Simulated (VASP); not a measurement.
# Si (Fd-3m) in VASP: relaxation of cell and atoms with PBE

Aim: the relaxation of cell and atoms of Si with PBE.

All numbers are computed with VASP 6.6.1; they aren't measurements. Logs are shortened: lines on timing, memory, paths and dates and some standing lists are left out, and cuts for length are marked.

## 1. The cell of the first run

The structure is cubic, space group Fd-3m (No. 227). The conventional cell has a = 5.358 Å, b = 5.358 Å, c = 5.358 Å, α = 90.00°, β = 90.00°, γ = 90.00°. Within 3.1 Å of Si (site symmetry -43m) lie 4 Si at 2.32 Å.

## 2. Relaxation of cell and atoms, PBE, target pressure 7.75 GPa, at which the enthalpy is minimised

Contents of INCAR:

```
SYSTEM = Si
ALGO = Normal ; EDIFF = 1E-7
EDIFFG = -0.003 ; ENCUT = 500
GGA = PE ; GGA_COMPAT = .FALSE.
IBRION = 2 ; ISIF = 3
ISMEAR = 0 ; LASPH = .TRUE.
LCHARG = .FALSE. ; LREAL = .FALSE.
LWAVE = .FALSE. ; NELM = 120
NELMIN = 4 ; NSW = 50
PREC = Accurate ; PSTRESS = 77.5
SIGMA = 0.02
```

Contents of KPOINTS:

```
k-points
0
G
  12 12 12
  0 0 0
```

Contents of POSCAR:

```
Si
1.0
    0.0000000000      2.6788184023      2.6788184023
    2.6788184023      0.0000000000      2.6788184023
    2.6788184023      2.6788184023      0.0000000000
Si
2
Direct
    0.7500000000      0.7500000000      0.7500000000
    0.5000000000      0.5000000000      0.5000000000
```

Potentials or basis: VASP PAW PBE potentials, release 64 (Si).

The run is started by

```sh
$ cat potpaw_PBE.64/Si/POTCAR > POTCAR
$ mpirun -np 1 vasp_std > vasp.out
```

OUTCAR:

```text
SYSTEM = Si
   EDIFF = 1E-7
   EDIFFG = -0.003
   ENCUT = 500
   GGA = PE
   IBRION = 2
   ISIF = 3
   ISMEAR = 0
   LASPH = .TRUE.
   LREAL = .FALSE.
   NELM = 120
   NELMIN = 4
   NSW = 50
   PREC = Accurate
   PSTRESS = 77.5

 ion  position               nearest neighbor table
   1  0.750  0.750  0.750-   2 2.32   2 2.32   2 2.32   2 2.32
   2  0.500  0.500  0.500-   1 2.32   1 2.32   1 2.32   1 2.32

  LATTYP: Found a face centered cubic cell.
 ALAT       =     5.3576368046

  Lattice vectors:

 A1 = (   0.0000000000,   2.6788184023,   2.6788184023)
 A2 = (   2.6788184023,   0.0000000000,   2.6788184023)
 A3 = (   2.6788184023,   2.6788184023,   0.0000000000)

Analysis of symmetry for initial positions (statically):
=====================================================================
 Subroutine PRICEL returns:
 Original cell was already a primitive cell.

 Routine SETGRP: Setting up the symmetry group for a
 face centered cubic supercell.

 Subroutine GETGRP returns: Found 48 space group operations
 (whereof 24 operations were pure point group operations)
 out of a pool of 48 trial point group operations.

The static configuration has the point symmetry T_d .
 The point group associated with its full space group is O_h .

Analysis of symmetry for dynamics (positions and initial velocities):
=====================================================================
 Subroutine PRICEL returns:
 Original cell was already a primitive cell.

 Routine SETGRP: Setting up the symmetry group for a
 face centered cubic supercell.

 Subroutine GETGRP returns: Found 48 space group operations
 (whereof 24 operations were pure point group operations)
 out of a pool of 48 trial point group operations.

The dynamic configuration has the point symmetry T_d .
 The point group associated with its full space group is O_h .

 Subroutine INISYM returns: Found 48 space group operations
 (whereof 24 operations are pure point group operations),
 and found     1 'primitive' translations

----------------------------------------------------------------------------------------

                                     Primitive cell

  volume of cell :      38.4468

  direct lattice vectors                    reciprocal lattice vectors
     0.000000000  2.678818402  2.678818402    -0.186649457  0.186649457  0.186649457
     2.678818402  0.000000000  2.678818402     0.186649457 -0.186649457  0.186649457
     2.678818402  2.678818402  0.000000000     0.186649457  0.186649457 -0.186649457

  length of vectors
     3.788421316  3.788421316  3.788421316     0.323286343  0.323286343  0.323286343

  position of ions in fractional coordinates (direct lattice)
     0.750000000  0.750000000  0.750000000
     0.500000000  0.500000000  0.500000000

  ion indices of the primitive-cell ions
   primitive index   ion index
                 1           1
                 2           2

----------------------------------------------------------------------------------------

 KPOINTS: k-points

Automatic generation of k-mesh.
 Grid dimensions read from file:
 generate k-points for:   12   12   12

 Generating k-lattice:

  Cartesian coordinates                     Fractional coordinates (reciprocal lattice)
    -0.015554121  0.015554121  0.015554121     0.083333333  0.000000000  0.000000000
     0.015554121 -0.015554121  0.015554121     0.000000000  0.083333333  0.000000000
     0.015554121  0.015554121 -0.015554121     0.000000000  0.000000000  0.083333333

  Length of vectors
     0.026940529  0.026940529  0.026940529

  Shift w.r.t. Gamma in fractional coordinates (k-lattice)
     0.000000000  0.000000000  0.000000000

 Subroutine IBZKPT returns following result:
 ===========================================

 Found     72 irreducible k-points:

 Following reciprocal coordinates:
            Coordinates               Weight
  0.000000  0.000000  0.000000      1.000000
  0.083333  0.000000  0.000000      8.000000
  0.166667  0.000000  0.000000      8.000000
  0.250000  0.000000  0.000000      8.000000
  0.333333  0.000000  0.000000      8.000000
  0.416667  0.000000  0.000000      8.000000
[... 16 lines left out ...]
  0.500000  0.166667  0.000000     24.000000
 -0.416667  0.166667  0.000000     24.000000
 [... further k-points ...]
   k-points           NKPTS =     72   k-points in BZ     NKDIM =     72   number of bands    NBANDS=      8
   number of dos      NEDOS =    301   number of ions     NIONS =      2
   total plane-waves  NPLWV =  21952
   dimension x,y,z NGX =    28 NGY =   28 NGZ =   28
   dimension x,y,z NGXF=    56 NGYF=   56 NGZF=   56
   ions per type =               2
   NGX,Y,Z   is equivalent  to a cutoff of  12.29, 12.29, 12.29 a.u.
   NGXF,Y,Z  is equivalent  to a cutoff of  24.57, 24.57, 24.57 a.u.
 SYSTEM =  Si
   PREC   = accura    normal or accurate (medium, high low for compatibility)
   ISTART =      0    job   : 0-new  1-cont  2-samecut
   ICHARG =      2    charge: 1-file 2-atom 10-const
   ISPIN  =      1    spin polarized calculation?
   LNONCOLLINEAR =      F non collinear calculations
   LSORBIT =      F    spin-orbit coupling
   LASPH  =      T    aspherical Exc in radial PAW
   ENCUT  =  500.0 eV  36.75 Ry    6.06 a.u.   6.91  6.91  6.91*2*pi/ulx,y,z
   NELM   =    120;   NELMIN=  4; NELMDL= -5     # of ELM steps
   EDIFF  = 0.1E-06   stopping-criterion for ELM
   LREAL  =      F    real-space projection
   EDIFFG = -.3E-02   stopping-criterion for IOM
   NSW    =     50    number of steps for IOM
   IBRION =      2    ionic relax: 0-MD 1-quasi-New 2-CG
   NFREE  =      1    steps in history (QN), initial steepest desc. (CG)
   ISIF   =      3    stress and relaxation
   ISYM   =      2    0-nonsym 1-usesym 2-fastsym
   POTIM  = 0.5000    time-step for ionic-motion
   TEBEG  =    0.0;   TEEND  =   0.0 temperature during run
   PSTRESS=   77.5 pullay stress
   NELECT =       8.0000    total number of electrons
   NUPDOWN=      -1.0000    fix difference up-down
   EMIN   =  10.00;   EMAX   =-10.00  energy-range for DOS
   EFERMI =   0.00;   METHOD = LEGACY
   ISMEAR =     0;   SIGMA  =   0.02  broadening in eV -4-tet -1-fermi 0-gaus
   EFERMI_NEDOS =   21; number of points for ismear=-14 and -15
   IALGO  =     38    algorithm
   IMIX   =      4    mixing-type and parameters
     AMIX     =   0.40;   BMIX     =  1.00
     AMIX_MAG =   1.60;   BMIX_MAG =  1.00
  volume/ion in A,a.u.               =      19.22       129.73
  Fermi-wavevector in a.u.,A,eV,Ry     =   0.970104  1.833230 12.804463  0.941101
  Thomas-Fermi vector in A             =   2.100211
   LORBIT       =      0    0 simple, 1 ext, 2 COOP (PROOUT), +10 PAW based schemes
   GGA     = PE    functional components
   LHFCALC =     F    Hartree Fock is set to
   AEXX    =    0.0000 exact exchange contribution
   IVDW    =     0    specifies the selected vdW correction
   LEPSILON=     F    determine dielectric tensor
   LRPA    =     F    only Hartree local field effects (RPA)
 conjugate gradient relaxation of ions
 non-spin polarized calculation
 Gauss-broadening in eV      SIGMA  =   0.02
  energy-cutoff  :      500.00
  volume of cell :       38.45
 maximum number of plane-waves:       992
   NGX = 13   NGY = 13   NGZ = 13

--------------------------------------- Ionic step        1  -------------------------------------------

 number of electron       8.0000000 magnetization

 Free energy of the ion-electron system (eV)
  ---------------------------------------------------
  ext. energy  EPLUGINS =         0.00000000
  ---------------------------------------------------
  free energy    TOTEN  =       -10.80466201 eV

  energy without entropy =      -10.80466201  energy(sigma->0) =      -10.80466201

------------------------ aborting loop because EDIFF is reached ----------------------------------------

  FORCE on cell =-STRESS in cart. coord.  units (eV):
  Direction    XX          YY          ZZ          XY          YZ          ZX
  --------------------------------------------------------------------------------------
  -------------------------------------------------------------------------------------
  Total        1.4966461      1.4966461      1.4966461      0.0000000     -0.0000000      0.0000000
  in kB       62.3691590     62.3691590     62.3691590      0.0000000     -0.0000000      0.0000000
  external PRESSURE =     -15.1308410 kB  Pullay stress =      77.5000000 kB

 VOLUME and BASIS-vectors are now :
 -----------------------------------------------------------------------------
  energy-cutoff  :      500.00
  volume of cell :       38.45
      direct lattice vectors                 reciprocal lattice vectors
     0.000000000  2.678818402  2.678818402    -0.186649457  0.186649457  0.186649457
     2.678818402  0.000000000  2.678818402     0.186649457 -0.186649457  0.186649457
     2.678818402  2.678818402  0.000000000     0.186649457  0.186649457 -0.186649457
[... 46 lines left out ...]
  FREE ENERGIE OF THE ION-ELECTRON SYSTEM (eV)
  ---------------------------------------------------
  free  energy   TOTEN  =       -10.7559725653 eV

  energy  without entropy=      -10.7559725653  energy(sigma->0) =      -10.75597257

  enthalpy is  TOTEN    =        -8.9446750314 eV   P V=        1.8112975339

--------------------------------------- Ionic step        3  -------------------------------------------

 number of electron       8.0000000 magnetization

 Free energy of the ion-electron system (eV)
  ---------------------------------------------------
  ext. energy  EPLUGINS =         0.00000000
  ---------------------------------------------------
  free energy    TOTEN  =       -10.78317315 eV

  energy without entropy =      -10.78317315  energy(sigma->0) =      -10.78317315

 E-fermi :   6.5189     XC(G=0):  -9.6202

 val. band max:        6.3810017156   @ k =   0.0000   0.0000   0.0000
 cond. band min:       6.8522158434   @ k =   0.4167   0.4167   0.0000
 fundamental gap:      0.4712141278
 Fermi energy:         6.5189280504

 k-point     1 :       0.0000    0.0000    0.0000
  band No.  band energies     occupation
      1      -5.9536      2.00000
      2       6.3810      2.00000
      3       6.3810      2.00000
      4       6.3810      2.00000
      5       8.9667      0.00000
      6       8.9667      0.00000
      7       8.9667      0.00000
      8      10.3842      0.00000

 k-point     2 :       0.0833    0.0000    0.0000
  band No.  band energies     occupation
      1      -5.8583      2.00000
      2       5.5181      2.00000
      3       6.2291      2.00000
      4       6.2291      2.00000
      5       9.0843      0.00000
      6       9.1902      0.00000
      7       9.1902      0.00000
      8      10.9686      0.00000
[... 221 lines left out ...]
 k-point    23 :       0.5000    0.1667    0.0000
  band No.  band energies     occupation
      1      -3.3248      2.00000
      2      -0.4321      2.00000
      3       3.4972      2.00000
      4       4.5201      2.00000
      5       8.4191      0.00000
      6      10.6426      0.00000
      7      11.0435      0.00000
      8      12.9549      0.00000

 k-point    24 :      -0.4167    0.1667    0.0000
  band No.  band energies     occupation
      1      -3.1997      2.00000
      2      -0.6051      2.00000
      3       3.2684      2.00000
      4       4.7159      2.00000
      5       8.5877      0.00000
      6      10.5802      0.00000
      7      10.8059      0.00000
      8      14.5700      0.00000

 [... further k-points ...]

------------------------ aborting loop because EDIFF is reached ----------------------------------------

  FORCE on cell =-STRESS in cart. coord.  units (eV):
  Direction    XX          YY          ZZ          XY          YZ          ZX
  --------------------------------------------------------------------------------------
  -------------------------------------------------------------------------------------
  Total        1.8370399      1.8370399      1.8370399      0.0000000      0.0000000      0.0000000
  in kB       77.5488298     77.5488298     77.5488298      0.0000000      0.0000000      0.0000000
  external PRESSURE =       0.0488298 kB  Pullay stress =      77.5000000 kB

 VOLUME and BASIS-vectors are now :
 -----------------------------------------------------------------------------
  energy-cutoff  :      500.00
  volume of cell :       37.95
      direct lattice vectors                 reciprocal lattice vectors
     0.000000000  2.667317073  2.667317073    -0.187454279  0.187454279  0.187454279
     2.667317073  0.000000000  2.667317073     0.187454279 -0.187454279  0.187454279
     2.667317073  2.667317073  0.000000000     0.187454279  0.187454279 -0.187454279

 POSITION                                       TOTAL-FORCE (eV/Angst)
 -----------------------------------------------------------------------------------
      4.00098      4.00098      4.00098         0.000000      0.000000      0.000000
      2.66732      2.66732      2.66732        -0.000000     -0.000000     -0.000000
 -----------------------------------------------------------------------------------
    total drift:                                0.000000      0.000000     -0.000000

  FREE ENERGIE OF THE ION-ELECTRON SYSTEM (eV)
  ---------------------------------------------------
  free  energy   TOTEN  =       -10.7831731545 eV

  energy  without entropy=      -10.7831731545  energy(sigma->0) =      -10.78317315

  enthalpy is  TOTEN    =        -8.9472899439 eV   P V=        1.8358832106

 reached required accuracy - stopping structural energy minimisation
```

Run time: 45 s. Hardware: 1 thread of Intel Xeon 8481C, shared host; peak memory 0.15 GiB.

Results:

```
Free energy                                                : -10.7832 eV
Relaxed volume                                             : 18.98 Å³/atom
Relaxed cell                                               : a = 3.772 Å, b = 3.772 Å, c = 3.772 Å, α = 60.00°, β = 60.00°, γ = 60.00°
Space group after relaxing (to 0.1 Å)                      : Fd-3m (No. 227)
Energy change on relaxing (the run minimises the enthalpy) : +10.7 meV/atom
Ionic steps                                                : 3
Pressure after relaxing                                    : 7.8 GPa
Band gap on the k mesh                                     : 0.47 eV (least direct gap 2.59 eV)
```

The path:
```tsv
step	energy change (eV)	largest force (eV/Å)	pressure (GPa)	volume (Å³)
1	0.0000	0.0000	6.24	38.45
2	0.0487	0.0000	9.42	37.45
3	0.0215	0.0000	7.75	37.95
```

Final structure:
```xyz
2
Lattice="0.0000 2.6673 2.6673 2.6673 0.0000 2.6673 2.6673 2.6673 0.0000" Properties=species:S:1:pos:R:3 pbc="T T T"
Si    4.0010    4.0010    4.0010
Si    2.6673    2.6673    2.6673
```

Caveat: the cell is relaxed towards a set pressure, so the run minimises the enthalpy, not the energy. PBE gaps usually lie below the measured ones, often by a third to a half.
